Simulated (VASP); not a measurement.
# Se (Fd-3m) in VASP: single point with PBE

Aim: the single point of Se with PBE.

Program: VASP 6.6.1. These are calculated values, not measurements. Logs are shortened: lines on timing, memory, paths and dates and some standing lists are left out, and cuts for length are marked.

## 1. The cell of the first run

It takes space group Fd-3m (No. 227, cubic). Conventional cell: a = 6.331 Å, b = 6.331 Å, c = 6.331 Å, α = 90.00°, β = 90.00°, γ = 90.00°. Se (site symmetry -43m) has 4 Se at 2.74 Å within 3.6 Å.

This isn't the form of Se at room conditions, which is trigonal, of chains.

## 2. Single point, PBE (31.73 Å³/atom)

Input file INCAR:

```
  PREC = Accurate
  ENCUT = 500
  EDIFF = 1E-6
  ISMEAR = -1
  SIGMA = 0.1
  LREAL = False
  LASPH = True
  NELM = 120
  ALGO = Normal
  ISIF = 2
  LWAVE = False
  LCHARG = True
  GGA = PE
  LELF = True
  LVHAR = True
  NBANDS = 13
  GGA_COMPAT = False
```

Input file KPOINTS:

```
regular mesh
0
Gamma
  11 11 11
```

Input file POSCAR:

```
Se
1.0
    0.0000000000      3.1656978225      3.1656978225
    3.1656978225      0.0000000000      3.1656978225
    3.1656978225      3.1656978225      0.0000000000
Se
2
Direct
   -0.1250000000     -0.1250000000     -0.1250000000
    0.1250000000      0.1250000000      0.1250000000
```

Potentials or basis: VASP PAW PBE potentials, release 64 (Se).

On the command line:

```console
$ cat potpaw_PBE.64/Se/POTCAR > POTCAR
$ mpirun -np 1 vasp_std > vasp.out
```

OUTCAR:

```text
PREC = Accurate
   ENCUT = 500
   EDIFF = 1E-6
   ISMEAR = -1
   LREAL = False
   LASPH = True
   NELM = 120
   ISIF = 2
   GGA = PE

 ion  position               nearest neighbor table
   1  0.875  0.875  0.875-   2 2.74   2 2.74   2 2.74   2 2.74
   2  0.125  0.125  0.125-   1 2.74   1 2.74   1 2.74   1 2.74

  LATTYP: Found a face centered cubic cell.
 ALAT       =     6.3313956450

  Lattice vectors:

 A1 = (   0.0000000000,   3.1656978225,   3.1656978225)
 A2 = (   3.1656978225,   0.0000000000,   3.1656978225)
 A3 = (   3.1656978225,   3.1656978225,   0.0000000000)

Analysis of symmetry for initial positions (statically):
=====================================================================
 Subroutine PRICEL returns:
 Original cell was already a primitive cell.

 Routine SETGRP: Setting up the symmetry group for a
 face centered cubic supercell.

 Subroutine GETGRP returns: Found 48 space group operations
 (whereof 12 operations were pure point group operations)
 out of a pool of 48 trial point group operations.

The static configuration has the point symmetry D_3d.
 The point group associated with its full space group is O_h .

Analysis of symmetry for dynamics (positions and initial velocities):
=====================================================================
 Subroutine PRICEL returns:
 Original cell was already a primitive cell.

 Routine SETGRP: Setting up the symmetry group for a
 face centered cubic supercell.

 Subroutine GETGRP returns: Found 48 space group operations
 (whereof 12 operations were pure point group operations)
 out of a pool of 48 trial point group operations.

The dynamic configuration has the point symmetry D_3d.
 The point group associated with its full space group is O_h .

 Subroutine INISYM returns: Found 48 space group operations
 (whereof 12 operations are pure point group operations),
 and found     1 'primitive' translations

----------------------------------------------------------------------------------------

                                     Primitive cell

  volume of cell :      63.4510

  direct lattice vectors                    reciprocal lattice vectors
     0.000000000  3.165697822  3.165697822    -0.157943060  0.157943060  0.157943060
     3.165697822  0.000000000  3.165697822     0.157943060 -0.157943060  0.157943060
     3.165697822  3.165697822  0.000000000     0.157943060  0.157943060 -0.157943060

  length of vectors
     4.476972795  4.476972795  4.476972795     0.273565404  0.273565404  0.273565404

  position of ions in fractional coordinates (direct lattice)
     0.875000000  0.875000000  0.875000000
     0.125000000  0.125000000  0.125000000

  ion indices of the primitive-cell ions
   primitive index   ion index
                 1           1
                 2           2

----------------------------------------------------------------------------------------

 KPOINTS: regular mesh

Automatic generation of k-mesh.
 Grid dimensions read from file:
 generate k-points for:   11   11   11

 Generating k-lattice:

  Cartesian coordinates                     Fractional coordinates (reciprocal lattice)
    -0.014358460  0.014358460  0.014358460     0.090909091  0.000000000  0.000000000
     0.014358460 -0.014358460  0.014358460     0.000000000  0.090909091  0.000000000
     0.014358460  0.014358460 -0.014358460     0.000000000  0.000000000  0.090909091

  Length of vectors
     0.024869582  0.024869582  0.024869582

  Shift w.r.t. Gamma in fractional coordinates (k-lattice)
     0.000000000  0.000000000  0.000000000

 Subroutine IBZKPT returns following result:
 ===========================================

 Found     56 irreducible k-points:

 Following reciprocal coordinates:
            Coordinates               Weight
  0.000000  0.000000  0.000000      1.000000
  0.090909  0.000000  0.000000      8.000000
  0.181818  0.000000  0.000000      8.000000
  0.272727  0.000000  0.000000      8.000000
  0.363636  0.000000  0.000000      8.000000
  0.454545  0.000000  0.000000      8.000000
[... 16 lines left out ...]
 -0.272727  0.181818  0.000000     24.000000
 -0.181818  0.181818  0.000000     12.000000
 [... further k-points ...]
   k-points           NKPTS =     56   k-points in BZ     NKDIM =     56   number of bands    NBANDS=     13
   number of dos      NEDOS =    301   number of ions     NIONS =      2
   total plane-waves  NPLWV =  46656
   dimension x,y,z NGX =    36 NGY =   36 NGZ =   36
   dimension x,y,z NGXF=    72 NGYF=   72 NGZF=   72
   ions per type =               2
   NGX,Y,Z   is equivalent  to a cutoff of  13.37, 13.37, 13.37 a.u.
   NGXF,Y,Z  is equivalent  to a cutoff of  26.74, 26.74, 26.74 a.u.
 SYSTEM =  unknown system
   PREC   = accura    normal or accurate (medium, high low for compatibility)
   ISTART =      0    job   : 0-new  1-cont  2-samecut
   ICHARG =      2    charge: 1-file 2-atom 10-const
   ISPIN  =      1    spin polarized calculation?
   LNONCOLLINEAR =      F non collinear calculations
   LSORBIT =      F    spin-orbit coupling
   LASPH  =      T    aspherical Exc in radial PAW
   ENCUT  =  500.0 eV  36.75 Ry    6.06 a.u.   8.16  8.16  8.16*2*pi/ulx,y,z
   NELM   =    120;   NELMIN=  2; NELMDL= -5     # of ELM steps
   EDIFF  = 0.1E-05   stopping-criterion for ELM
   LREAL  =      F    real-space projection
   EDIFFG = 0.1E-04   stopping-criterion for IOM
   NSW    =      0    number of steps for IOM
   IBRION =     -1    ionic relax: 0-MD 1-quasi-New 2-CG
   NFREE  =      0    steps in history (QN), initial steepest desc. (CG)
   ISIF   =      2    stress and relaxation
   ISYM   =      2    0-nonsym 1-usesym 2-fastsym
   POTIM  = 0.5000    time-step for ionic-motion
   TEBEG  =    0.0;   TEEND  =   0.0 temperature during run
   PSTRESS=    0.0 pullay stress
   NELECT =      12.0000    total number of electrons
   NUPDOWN=      -1.0000    fix difference up-down
   EMIN   =  10.00;   EMAX   =-10.00  energy-range for DOS
   EFERMI =   0.00;   METHOD = LEGACY
   ISMEAR =    -1;   SIGMA  =   0.10  broadening in eV -4-tet -1-fermi 0-gaus
   EFERMI_NEDOS =   21; number of points for ismear=-14 and -15
   IALGO  =     38    algorithm
   IMIX   =      4    mixing-type and parameters
     AMIX     =   0.40;   BMIX     =  1.00
     AMIX_MAG =   1.60;   BMIX_MAG =  1.00
  volume/ion in A,a.u.               =      31.73       214.09
  Fermi-wavevector in a.u.,A,eV,Ry     =   0.939700  1.775775 12.014430  0.883036
  Thomas-Fermi vector in A             =   2.067038
   LORBIT       =      0    0 simple, 1 ext, 2 COOP (PROOUT), +10 PAW based schemes
   GGA     = PE    functional components
   LHFCALC =     F    Hartree Fock is set to
   AEXX    =    0.0000 exact exchange contribution
   IVDW    =     0    specifies the selected vdW correction
   LEPSILON=     F    determine dielectric tensor
   LRPA    =     F    only Hartree local field effects (RPA)
 non-spin polarized calculation
  energy-cutoff  :      500.00
  volume of cell :       63.45
 maximum number of plane-waves:      1639
 NGX is ok and might be reduce to    36

 number of electron      11.9999999 magnetization

 Free energy of the ion-electron system (eV)
  ---------------------------------------------------
  ext. energy  EPLUGINS =         0.00000000
  ---------------------------------------------------
  free energy    TOTEN  =        -6.02272588 eV

  energy without entropy =       -5.96696476  energy(sigma->0) =       -5.99484532

 E-fermi :   2.0088     XC(G=0):  -8.1511

 val. band max:        1.9941681068   @ k =  -0.2727   0.1818   0.0000
 cond. band min:       2.0098545700   @ k =  -0.4545   0.1818   0.0909
 fundamental gap:      0.0156864632
 Fermi energy:         2.0087952236

 k-point     1 :       0.0000    0.0000    0.0000
  band No.  band energies     occupation
      1     -13.2258      2.00000
      2      -8.2473      2.00000
      3      -1.3732      2.00000
      4      -1.3732      2.00000
      5      -1.3732      2.00000
      6       1.2661      1.99881
      7       1.2661      1.99881
      8       1.2661      1.99881
      9       6.4263      0.00000
     10       9.6826      0.00000
     11       9.6826      0.00000
     12      11.5812      0.00000
     13      11.5812      0.00000

 k-point     2 :       0.0909    0.0000    0.0000
  band No.  band energies     occupation
      1     -13.1723      2.00000
      2      -8.3790      2.00000
      3      -1.4483      2.00000
      4      -1.4483      2.00000
      5      -1.4095      2.00000
      6       1.3667      1.99675
      7       1.3776      1.99638
      8       1.3776      1.99638
      9       6.6942      0.00000
     10       9.4440      0.00000
     11       9.4440      0.00000
     12      11.3390      0.00000
     13      12.0826      0.00000

 k-point     3 :       0.1818    0.0000    0.0000
  band No.  band energies     occupation
      1     -13.0174      2.00000
      2      -8.7325      2.00000
      3      -1.6245      2.00000
      4      -1.6245      2.00000
      5      -1.5381      2.00000
      6       1.6470      1.94775
      7       1.6470      1.94775
      8       1.7196      1.89485
      9       7.3468      0.00000
     10       9.1413      0.00000
     11       9.1413      0.00000
     12      10.9662      0.00000
     13      13.1495      0.00000
[... 305 lines left out ...]
 k-point    23 :      -0.2727    0.1818    0.0000
  band No.  band energies     occupation
      1     -12.4209      2.00000
      2      -9.8042      2.00000
      3      -2.8474      2.00000
      4      -1.9809      2.00000
      5      -0.9023      2.00000
      6       1.9942      1.07301
      7       2.2728      0.13322
      8       3.0606      0.00005
      9       8.3790      0.00000
     10       8.6291      0.00000
     11       9.3984      0.00000
     12      11.4904      0.00000
     13      12.8424      0.00000

 k-point    24 :      -0.1818    0.1818    0.0000
  band No.  band energies     occupation
      1     -12.6910      2.00000
      2      -9.3618      2.00000
      3      -2.5353      2.00000
      4      -1.7792      2.00000
      5      -1.0508      2.00000
      6       1.7465      1.86459
      7       1.9306      1.37233
      8       2.7084      0.00183
      9       8.2813      0.00000
     10       8.4982      0.00000
     11       9.2499      0.00000
     12      12.1617      0.00000
     13      12.4164      0.00000

 [... further k-points ...]

------------------------ aborting loop because EDIFF is reached ----------------------------------------

  FORCE on cell =-STRESS in cart. coord.  units (eV):
  Direction    XX          YY          ZZ          XY          YZ          ZX
  --------------------------------------------------------------------------------------
  -------------------------------------------------------------------------------------
  Total        0.0176581      0.0176581      0.0176581      0.0000000      0.0000000     -0.0000000
  in kB        0.4458770      0.4458770      0.4458770      0.0000000      0.0000000     -0.0000000
  external PRESSURE =       0.4458770 kB  Pullay stress =       0.0000000 kB

 VOLUME and BASIS-vectors are now :
 -----------------------------------------------------------------------------
  energy-cutoff  :      500.00
  volume of cell :       63.45
      direct lattice vectors                 reciprocal lattice vectors
     0.000000000  3.165697822  3.165697822    -0.157943060  0.157943060  0.157943060
     3.165697822  0.000000000  3.165697822     0.157943060 -0.157943060  0.157943060
     3.165697822  3.165697822  0.000000000     0.157943060  0.157943060 -0.157943060

 POSITION                                       TOTAL-FORCE (eV/Angst)
 -----------------------------------------------------------------------------------
      5.53997      5.53997      5.53997        -0.000000     -0.000000     -0.000000
      0.79142      0.79142      0.79142         0.000000      0.000000      0.000000
 -----------------------------------------------------------------------------------
    total drift:                               -0.000000      0.000000      0.000000

  FREE ENERGIE OF THE ION-ELECTRON SYSTEM (eV)
  ---------------------------------------------------
  free  energy   TOTEN  =        -6.0227258807 eV

  energy  without entropy=       -5.9669647568  energy(sigma->0) =       -5.99484532
```

Wall time 68 s (1 thread of Intel Xeon 8481C, shared host); peak memory 0.21 GiB.

Results:

```
Free energy            : -6.0227 eV
Pressure               : 0.0 GPa
Band gap on the k mesh : zero (bands 6 and 7 overlap by 1.04 eV)
```
